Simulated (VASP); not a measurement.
A run of VASP 6.6.1 is set up as follows.

INCAR

```
SYSTEM = CsBr
ALGO = Normal
EDIFF = 1E-6
ENCUT = 500
GGA_COMPAT = .FALSE.
ISIF = 2
ISMEAR = 0
LASPH = .TRUE.
LCHARG = .FALSE.
LREAL = .FALSE.
LWAVE = .FALSE.
NBANDS = 15
NELM = 120
PREC = Accurate
SIGMA = 0.01
```

The input KPOINTS:

```
k-points
0
G
  3 3 3
  0 0 0
```

POSCAR

```
CsBr
1.0
    4.3456500000      0.0578200000     -0.0076600000
    0.0578200000      4.3086800000      0.0306000000
   -0.0076600000      0.0306000000      4.2131200000
Cs Br
1 1
Direct
    0.0193800000      0.0011900000      0.9953700000
    0.5130300000      0.5078300000      0.5034500000
```

Potentials or basis: VASP PAW LDA potentials, release 64 (Cs_sv, Br).

The run is started by

```sh
$ cat potpaw_LDA.64/Cs_sv/POTCAR potpaw_LDA.64/Br/POTCAR > POTCAR
$ mpirun -np 1 vasp_std > vasp.out
```

Predict the pressure.

-1.5 GPa.

Predict the band gap on the k mesh.

4.05 eV, direct.

Estimate the largest force.

0.033 eV/Å.

Stress tensor (GPa, compression positive):
```
-1.85 -0.17  0.03
-0.17 -1.65 -0.08
 0.03 -0.08 -1.12
```

Caveat: the k points lie up to 0.50 Å⁻¹ apart; spin-orbit coupling is left out, which moves the levels of the heavy elements.

Time and hardware: the LDA single point behind this (2 atoms in its input) needed 14 s of wall time on one MPI rank of Intel Xeon 8259CL. The host was shared with other jobs, which can slow a run.
